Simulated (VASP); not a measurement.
Input of a VASP 6.6.1 run:

Contents of INCAR:

```
SYSTEM = V
PREC = Accurate ; ENCUT = 500
EDIFF = 1E-6 ; ISMEAR = 0
SIGMA = 0.1 ; LREAL = .False.
LASPH = .True. ; NELM = 120
ALGO = Normal ; ISIF = 2
LWAVE = .False. ; LCHARG = .False.
GGA = PE ; NBANDS = 12
GGA_COMPAT = .False.
```

Contents of KPOINTS:

```
regular mesh
0
Gamma
  24 24 22
  0 0 0
```

POSCAR

```
V
1.0
    2.6013916419      0.0000000000      0.0000000000
   -1.3006958210      2.2528712471      0.0000000000
    0.0000000000      0.0000000000      2.4191725128
V
1
Direct
    0.0000000000      0.0000000000      0.5000000000
```

Potentials or basis: VASP PAW PBE potentials, release 64 (V_sv).

Launch:

```console
$ cat potpaw_PBE.64/V_sv/POTCAR > POTCAR
$ mpirun -np 1 vasp_std > vasp.out
```

Question: Predict the band gap on the k mesh.

Answer: Zero (an odd number of electrons rules out a gap without spin polarisation).

Question: Estimate the pressure.

Answer: 0.2 GPa.

Stress tensor (GPa, compression positive):
```
0.08 0.00 0.00
0.00 0.08 0.00
0.00 0.00 0.29
```

The PBE single point behind this took 72 s on one MPI rank of Intel Xeon 8481C. The host was shared, so the time is rough.
